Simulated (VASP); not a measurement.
A run of VASP 6.6.1:

INCAR

```
SYSTEM = Ge32H18S
ALGO     = Normal         ! electronic algorithm
EDIFF    = 1E-6           ! SCF threshold, eV
ENCUT    = 410            ! plane-wave cutoff, eV
GGA      = CA             ! functional
GGA_COMPAT= .False.      
ISIF     = 2              ! what is computed and relaxed
ISMEAR   = 0              ! smearing method
LASPH    = .True.         ! aspherical terms in the spheres
LCHARG   = .True.         ! write CHGCAR
LELF     = .True.         ! ELF
LREAL    = Auto         
LVHAR    = .True.       
LWAVE    = .False.        ! write WAVECAR
NBANDS   = 267            ! bands
NELM     = 120            ! most SCF steps
NELMDL   = -8           
PREC     = Accurate       ! precision mode
SIGMA    = 0.03           ! smearing width, eV
```

Contents of KPOINTS:

```
k-points
0
Gamma
  1 1 1
  0 0 0
```

File POSCAR:

```
Ge32H18S
1.0
    8.0016200000      8.0016200000      0.0000000000
   -8.0016200000      8.0016200000      0.0000000000
    0.0000000000      0.0000000000     20.9129000000
Ge H S
32 18 1
Direct
   -0.3132569700      0.3112985400      0.3423754800
   -0.1875888700     -0.3155193600      0.3422615300
    0.0468733300     -0.0446097800      0.3696812900
    0.3166893400      0.1892677500      0.3419690200
   -0.0347305000     -0.4694533400      0.3831256700
    0.2021146900     -0.2019628200      0.3477410900
    0.4650145700      0.0314327500      0.3820554600
    0.5358701200     -0.5336818500      0.3832672100
   -0.1221931700      0.3849316700      0.3026165000
   -0.1178861000     -0.1240091000      0.3022671800
    0.1260773100      0.1186548400      0.3009630700
    0.3883301100      0.3811931700      0.3037814600
    0.1129548000     -0.3830471000      0.3039788000
    0.3809512100     -0.1140889300      0.3010671200
    0.6137182800      0.1191881200      0.3040740400
    0.6210279300     -0.3867218100      0.3029620700
   -0.0004558900      0.2510109700      0.2346862900
    0.0021793600     -0.2528467100      0.2297188100
    0.2524977900     -0.0015956000      0.2285122700
    0.5005366300      0.2489341200      0.2291080900
    0.2499982600     -0.5006987400      0.2356791900
    0.5012615500     -0.2503948500      0.2349815400
    0.7488410900      0.0001859300      0.2350083700
    0.7504071600     -0.5002273500      0.2284865900
   -0.1250000000      0.1250000000      0.1644630000
   -0.1250000000     -0.3750000000      0.1644630000
    0.1250000000     -0.1250000000      0.1644630000
    0.3750000000      0.1250000000      0.1644630000
    0.1250000000     -0.6250000000      0.1644630000
    0.3750000000     -0.3750000000      0.1644630000
    0.6250000000     -0.1250000000      0.1644630000
    0.6250000000     -0.6250000000      0.1644630000
   -0.0489780000      0.0489780000      0.1195430000
   -0.2010220000      0.2010220000      0.1195430000
   -0.0489780000     -0.4510220000      0.1195430000
   -0.2010220000     -0.2989780000      0.1195430000
    0.2010220000     -0.2010220000      0.1195430000
    0.0489780000     -0.0489780000      0.1195430000
    0.4510220000      0.0489780000      0.1195430000
    0.2989780000      0.2010220000      0.1195430000
    0.2010220000     -0.7010220000      0.1195430000
    0.0489780000     -0.5489780000      0.1195430000
    0.4510220000     -0.4510220000      0.1195430000
    0.2989780000     -0.2989780000      0.1195430000
    0.7010220000     -0.2010220000      0.1195430000
    0.5489780000     -0.0489780000      0.1195430000
    0.7010220000     -0.7010220000      0.1195430000
    0.5489780000     -0.5489780000      0.1195430000
    0.1148849900     -0.0957628000      0.4473955400
    0.3078360800     -0.1077265900      0.4591467000
    0.2241254400     -0.1943661100      0.4629115200
```

Potentials or basis: VASP PAW LDA potentials, release 64 (Ge_d, H, S).

Run with:

```bash
$ cat potpaw_LDA.64/Ge_d/POTCAR potpaw_LDA.64/H/POTCAR potpaw_LDA.64/S/POTCAR > POTCAR
$ mpirun -np 1 vasp_gam > vasp.out
```

Hardware: 1 thread of Intel(R) Xeon(R) Platinum 8259CL CPU @ 2.50GHz (Skylake/Cascade Lake) (shared host).

Problem. How long does it take, and how much memory?

Solution. Wall time 27 min on 1 thread of Intel(R) Xeon(R) Platinum 8259CL CPU @ 2.50GHz (Skylake/Cascade Lake), with other jobs on the host, peak memory 1.1 GiB. Counts: scf iterations 32, k points 1.
